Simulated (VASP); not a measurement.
Set up this calculation in VASP 6.6.1, as the native input.

- Task: single point
- Functional: PBE
- Potentials or basis: VASP PAW PBE potentials, release 64 (Zr_sv, S)
- Cutoff: 400 eV
- k mesh: 6 × 6 × 1
- Occupations: methfessel-paxton, width 0.5 eV
- Spin: no spin polarisation
- Dipole correction: yes
- Further INCAR settings: ALGO = Normal; EDIFF = 1e-06; NBANDS = 19; NELMDL = -8

The structure of ZrS2 lies in POSCAR:

```
ZrS2
1.0
    3.5777757572      0.0000000000      0.0000000000
   -1.7888878786      3.0984446948      0.0000000000
    0.0000000000      0.0000000000     30.9315500032
Zr S
1 2
Direct
    0.3333333333      0.6666666667      0.2909650502
    0.6666666667      0.3333333333      0.3414958677
    0.6666666667      0.3333333333      0.2404342327
```

The input as run:

INCAR

```
  PREC = Accurate
  ENCUT = 400
  EDIFF = 1E-6
  ISMEAR = 1
  SIGMA = 0.5
  LREAL = False
  LASPH = True
  NELM = 120
  ALGO = Normal
  ISIF = 2
  LWAVE = False
  LCHARG = True
  LDIPOL = True
  IDIPOL = 3
  DIPOL = 0.5 0.5 0.291
  GGA = PE
  LELF = True
  LVHAR = True
  LVACPOTAV = True
  NBANDS = 19
  GGA_COMPAT = False
  NELMDL = -8
```

KPOINTS

```
regular mesh
0
Gamma
  6 6 1
```

Potentials or basis: VASP PAW PBE potentials, release 64 (Zr_sv, S).

Run with:

```sh
$ cat potpaw_PBE.64/Zr_sv/POTCAR potpaw_PBE.64/S/POTCAR > POTCAR
$ mpirun -np 1 vasp_std > vasp.out
```

Results of the run:

```json
{
  "Largest force": "0.171 eV/Å",
  "Band gap on the k mesh": "1.03 eV (least direct gap 1.19 eV)"
}
```

It took 48 s on 1 thread of Intel Xeon 8481C, with other jobs on the host, peak memory 0.34 GiB.
